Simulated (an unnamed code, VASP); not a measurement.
Two plane-wave programs on CsSe

```
CELL_PARAMETERS angstrom
4.77857 0.00000 0.00000
-2.38929 4.13837 0.00000
0.00000 0.00000 9.74506
ATOMIC_POSITIONS crystal
Cs 0.00000 0.00000 0.00000
Cs 0.00000 0.00000 0.50000
Se 0.66667 0.33333 0.75000
Se 0.33333 0.66667 0.25000
```

Alike in both runs: functional PBE; k mesh 12 × 12 × 6; occupations gaussian, width 0.1 eV; no spin polarisation.

The unnamed code relaxed the structure, and its values are those at the end. VASP's run is a single point on that final structure, the one shown.

|  | VASP | unnamed code |
| --- | --- | --- |
| version | VASP 6.6.1 | unnamed code |
| potentials or method | VASP PAW PBE potentials, release 64 (Cs_sv, Se) | scalar-relativistic, plane waves, PAW |
| plane-wave cutoff (eV) | 520 | 420 |
| valence electrons in the cell | 30 | 50 |

|  | VASP | unnamed code | unnamed code less VASP |
| --- | --- | --- | --- |
| gap on the k mesh at the Fermi level (eV) | none | none | - |
| pressure (GPa) | 0.0 | 0.0 | -0.03 |

A gap of «none» marks a metal or a gap that the smearing closes. The functional is the same, so the differences come from potentials, cutoffs and numerics. VASP's potentials hold 30 valence electrons a cell and the unnamed code's 50, so a difference there can come from the potentials and not from the codes.

Neither program's run includes spin-orbit coupling.

Time and hardware:

- unnamed code: 64 s of wall time on 1 thread of an Arm Neoverse V1, started by `dft run input.yaml --threads 1 --pin off --max-ram 2560MiB --backend cpu --events-out ev --progress --plain --runs-dir out`.

Each time is that of a single run on a shared host, so it is rough. The unnamed code's time covers its whole relaxation, of 2 steps. The unnamed code was a development build.
